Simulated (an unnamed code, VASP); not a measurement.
**FeGe: VASP beside the unnamed code**

```
Ge Fe
1.0
     4.99760    0.00000    0.00000
    -2.49880    4.32805    0.00000
     0.00000    0.00000    4.11576
Ge Fe
3 3
Direct
  0.66667 0.33333 0.50000
  0.33333 0.66667 0.50000
  0.00000 0.00000 0.00000
  0.00000 0.50000 0.00000
  0.50000 0.50000 0.00000
  0.50000 0.00000 0.00000
```

Alike in both runs: functional LDA; k mesh 6 × 6 × 7; occupations fermi-dirac, width 0.05 eV; collinear spin.

```csv
,VASP,unnamed code
version,VASP 6.6.1,unnamed code
potentials or method,"VASP PAW LDA potentials, release 64 (Ge_d, Fe)",unnamed-code PAW
plane-wave cutoff (eV),520,420
valence electrons in the cell,66,90
task,single point,band structure
```

|  | VASP | unnamed code | unnamed code less VASP |
| --- | --- | --- | --- |
| gap on the k mesh at the Fermi level (eV) | none | none | - |
| pressure (GPa) | -14.6 | -14.7 | -0.10 |
| traceless stress, the component that is largest in VASP (GPa) | -1.05 | -0.74 | +0.308 |
| net moment per atom (μB) | 0.65 | 0.68 | +0.022 |
| size of the moment on the site where the two differ most (μB) | 1.36 | 1.42 | +0.054 |

LDA's correlation is that of Perdew and Zunger in VASP and of Perdew and Wang (1992) in the unnamed code. Site moments also hang on the region over which each program counts them. A gap of «none» marks a metal or a gap that the smearing closes. VASP's potentials hold 66 valence electrons a cell and the unnamed code's 90, so a difference there can come from the potentials and not from the codes.

How long it took:

|  | VASP | unnamed code |
| --- | --- | --- |
| wall time | not given | 72 s |
| run on | 1 core | 2 threads |
| processor | Intel Xeon 8259CL | Intel Xeon at 2.5 GHz (Skylake/Cascade Lake) |
| launch command | `mpirun -np 1 vasp_std > vasp.out` | `dft run input.yaml --threads 2 --pin off --max-ram 5632MiB --backend cpu --events-out ev --progress --plain --runs-dir out` |

Each time is that of a single run on a shared host, so it is rough. A run may also have computed things that aren't shown. The unnamed code was a development build.
